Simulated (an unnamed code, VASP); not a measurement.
SiGe in VASP and in the unnamed code

```
CELL_PARAMETERS angstrom
3.94119 0.00000 0.00000
-1.97060 3.41317 0.00000
0.00000 0.00000 28.00000
ATOMIC_POSITIONS crystal
Si 0.33333 0.66667 0.51032
Ge 0.66667 0.33333 0.48968
```

Alike in both runs: functional PBE; k mesh 12 × 12 × 1; occupations gaussian, width 0.1 eV; no spin polarisation.

The unnamed code relaxed the structure, and its values are those at the end. VASP's run is a single point on that final structure, the one shown.

|  | VASP | unnamed code |
| --- | --- | --- |
| version | VASP 6.6.1 | unnamed code |
| potentials or method | VASP PAW PBE potentials, release 64 (Si, Ge_d), cutoff 410 eV | scalar-relativistic, plane waves, PAW |
| valence electrons in the cell | 18 | 18 |

VASP gave:

```
gap on the k mesh at the Fermi level (eV) : none
least direct gap on the mesh (eV)         : 0.00
rms of the force components (eV/Å)        : 0.004
```

Question: Estimate the unnamed code's values.

Answer: gap on the k mesh at the Fermi level (eV): none; least direct gap on the mesh (eV): 0.00; rms of the force components (eV/Å): 0.000.

A gap of «none» marks a metal or a gap that the smearing closes.

A gap of «none» marks a metal or a gap under the smearing width.

Time and hardware:

|  | VASP | unnamed code |
| --- | --- | --- |
| wall time | not given | 101 s |
| run on | 1 core | 1 thread |
| processor | AMD EPYC 7R43 (Zen 3) | Intel Xeon Platinum 8259CL (Skylake/Cascade Lake) |
| launch command | `mpirun -np 1 vasp_std > vasp.out` | `dft run input.yaml --threads 1 --pin off --max-ram 3072MiB --backend cpu --events-out ev --progress --plain --runs-dir out` |

Each run was timed once on a shared host, so it is rough. The unnamed code's time covers its whole relaxation, of 6 steps. The unnamed code was a development build. These times show the scale of the cost.
